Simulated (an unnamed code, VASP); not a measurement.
**Mo3P4 in VASP and in the unnamed code**

INCAR

```
SYSTEM = Mo3P4
ALGO = Normal
EDIFF = 1E-7
EDIFFG = -0.04
ENCUT = 600
GGA = PE
IBRION = 2
ISIF = 3
ISMEAR = 0
LASPH = .TRUE.
LCHARG = .FALSE.
LREAL = .FALSE.
LWAVE = .FALSE.
NELM = 80
NSW = 90
PREC = Accurate
SIGMA = 0.1
```

The input KPOINTS:

```
k-points
0
G
  4 4 4
  0 0 0
```

The input POSCAR:

```
Mo3P4
1.0
    5.2183975200      0.0000000000      0.0000000000
    0.0000000000      5.2183975200      0.0000000000
    0.0000000000      0.0000000000      5.2183975200
Mo P
3 4
Direct
    0.0000000000      0.5000000000      0.5000000000
    0.5000000000      0.0000000000      0.5000000000
    0.5000000000      0.5000000000      0.0000000000
    0.5000000000      0.0000000000      0.0000000000
    0.0000000000      0.5000000000      0.0000000000
    0.0000000000      0.0000000000      0.5000000000
    0.0000000000      0.0000000000      0.0000000000
```

Input for the unnamed code:

```yaml
crystal:
  lattice:
    - [5.21839752, 0.0, 0.0]
    - [0.0, 5.21839752, 0.0]
    - [0.0, 0.0, 5.21839752]
  atoms:
    - { symbol: Mo, position: [0.0, 0.5, 0.5] }
    - { symbol: Mo, position: [0.5, 0.0, 0.5] }
    - { symbol: Mo, position: [0.5, 0.5, 0.0] }
    - { symbol: P, position: [0.5, 0.0, 0.0] }
    - { symbol: P, position: [0.0, 0.5, 0.0] }
    - { symbol: P, position: [0.0, 0.0, 0.5] }
    - { symbol: P, position: [0.0, 0.0, 0.0] }
basis:
  ecutwfc: 420
kpoints:
  mp_grid: { grid: [4, 4, 4] }
hamiltonian:
  xc: pbe
scf:
  occupations: { method: gaussian, width: 0.1 }
  lower_state_search: "off"
output:
  forces: true
  stress: true
  eigenvalues: true
relax:
  adjacent_minimum: "off"
  f_tol: 0.04
  max_steps: 70
  cell: { stress_tol: 0.4 }
```

Alike in both runs: task relaxation of cell and atoms; functional PBE; k mesh 4 × 4 × 4; occupations gaussian, width 0.1 eV; no spin polarisation.

```csv
,VASP,unnamed code
version,VASP 6.6.1,unnamed code
potentials or method,"VASP PAW PBE potentials, release 64 (Mo_sv, P), cutoff 600 eV","scalar-relativistic, plane waves, PAW"
valence electrons in the cell,62,62
```

The unnamed code gave:

| Property | Result |
| --- | --- |
| gap on the k mesh at the Fermi level, each at its own relaxed structure (eV) | none |
| relaxed volume (Å³/atom) | 16.08 |
| relaxed cell length with the largest relative difference (Å) | 4.828 |

Estimate VASP's values.

gap on the k mesh at the Fermi level, each at its own relaxed structure (eV): none; relaxed volume (Å³/atom): 16.11; relaxed cell length with the largest relative difference (Å): 4.831.

A gap of «none» marks a metal or a gap that the smearing closes.

Noted on VASP's run: the volume moved by over 15 %.

Cost of the runs:

|  | VASP | unnamed code |
| --- | --- | --- |
| wall time | not given | 23 s |
| run on | 1 core | 1 thread |
| processor | Intel Xeon Platinum 8375C (Ice Lake) | Arm Neoverse V1 |
| launch command | `mpirun -np 1 vasp_std > vasp.out` | `dft run input.yaml --threads 1 --pin off --max-ram 2048MiB --backend cpu --events-out ev --progress --plain --runs-dir out` |

Each run was timed once on a shared host, so it is rough. The unnamed code's time covers its whole relaxation, of 6 steps. The unnamed code was a development build. These times show the scale of the cost.
